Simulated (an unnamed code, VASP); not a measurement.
Ca: VASP beside the unnamed code

The input INCAR:

```
SYSTEM = Ca
  PREC = Accurate
  ENCUT = 520
  EDIFF = 1E-6
  ISMEAR = -1
  SIGMA = 0.1
  LREAL = .False.
  LASPH = .True.
  NELM = 60
  ALGO = Normal
  ISIF = 2
  LWAVE = .False.
  LCHARG = .False.
  GGA = PS
  NBANDS = 28
```

The input KPOINTS:

```
Automatic mesh
0
Gamma
  10 10 3
  0 0 0
```

File POSCAR:

```
Ca
1.0
    3.6878847178      0.0000000000      0.0000000000
   -1.8439423589      3.1938018519      0.0000000000
    0.0000000000      0.0000000000     12.1696865502
Ca
4
Direct
    0.0000000000      0.0000000000      0.0000000000
    0.0000000000      0.0000000000      0.5000000000
    0.3333333333      0.6666666667      0.2500000000
    0.6666666667      0.3333333333      0.7500000000
```

Input for the unnamed code:

```yaml
crystal:
  lattice:
    - [3.6878847178, 0.0, 0.0]
    - [-1.8439423589, 3.1938018519, 0.0]
    - [0.0, 0.0, 12.1696865502]
  atoms:
    - { symbol: Ca, position: [0.0, 0.0, 0.0] }
    - { symbol: Ca, position: [0.0, 0.0, 0.5] }
    - { symbol: Ca, position: [0.3333333333, 0.6666666667, 0.25] }
    - { symbol: Ca, position: [0.6666666667, 0.3333333333, 0.75] }
kpoints:
  mp_grid: { grid: [10, 10, 3] }
scf:
  occupations: { method: fermi_dirac, width: 0.1 }
hamiltonian:
  xc: pbesol
  pseudopotentials: { kind: all_electron, lapw: { basis_error: 0.0005 } }
output:
  forces: true
  stress: true
  eigenvalues: true
  populations: true
```

Alike in both runs: task single point; functional PBEsol; k mesh 10 × 10 × 3; occupations fermi-dirac, width 0.1 eV; no spin polarisation.

```csv
,VASP,unnamed code
version,VASP 6.6.1,unnamed code
potentials or method,"VASP PAW PBE potentials, release 64 (Ca_sv), cutoff 520 eV","all-electron LAPW, scalar-relativistic"
```

```tsv
	VASP	unnamed code	unnamed code less VASP
pressure (GPa)	2.8	2.8	-0.02
```

VASP's potentials were made for PBE, not for PBEsol. The unnamed code ran all-electron here, and VASP with PAW potentials.

Time and hardware:

- unnamed code: 9.9 s of wall time on 1 thread of an Arm Neoverse V2, started by `dft run input.yaml --threads 1 --pin off --max-ram 3584MiB --backend cpu --events-out ev --progress --plain --runs-dir out`.

Each run was timed once on a host shared with other jobs, which can slow it. A run may also have computed things that aren't shown. The unnamed code was a development build. These times show the scale of the cost.
